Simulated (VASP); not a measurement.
Write the native input for VASP 6.6.1 that does the following.

- Task: single point
- Functional: PBE
- Potentials or basis: VASP PAW PBE potentials, release 64 (W_sv, Se)
- Cutoff: 520 eV
- k mesh: 12 × 12 × 1
- Occupations: fermi-dirac, width 0.02 eV
- Spin: no spin polarisation
- Dipole correction: yes
- Further INCAR settings: ALGO = Normal; EDIFF = 1e-06; NBANDS = 20

The structure of WSe2 lies in POSCAR:

```
WSe2
1.0
    3.3278589548      0.0000000000      0.0000000000
   -1.6639294774      2.8820103951      0.0000000000
    0.0000000000      0.0000000000     30.7219297216
W Se
1 2
Direct
    0.0000000000      0.0000000000      0.2929503479
    0.3333333333      0.6666666667      0.3473969715
    0.6666666667      0.3333333333      0.2385037243
```

These files were run (other wordings do the same):

INCAR

```
PREC = Accurate ; ENCUT = 520
EDIFF = 1E-6 ; ISMEAR = -1
SIGMA = 0.02 ; LREAL = F
LASPH = T ; NELM = 80
ALGO = Normal ; ISIF = 2
LWAVE = F ; LCHARG = F
LDIPOL = T ; IDIPOL = 3
DIPOL = 0.5 0.5 0.293 ; GGA = PE
NBANDS = 20
```

KPOINTS

```
regular mesh
0
Gamma
  12 12 1
```

Potentials or basis: VASP PAW PBE potentials, release 64 (W_sv, Se).

Run with:

```bash
$ cat potpaw_PBE.64/W_sv/POTCAR potpaw_PBE.64/Se/POTCAR > POTCAR
$ mpirun -np 1 vasp_std > vasp.out
```

It gave:

```yaml
Largest_force: 0.434 eV/Å
Band_gap_on_the_k_mesh: zero (band 13 reaches -1.54 eV, above the bottom of band 14 at -2.03 eV)
```

Caveat: spin-orbit coupling is left out, which moves the levels of the heavy elements.

Run time: 3.1 min on 1 thread of Intel(R) Xeon(R) 6975P-C (Granite Rapids) (shared host), peak memory 0.5 GiB.
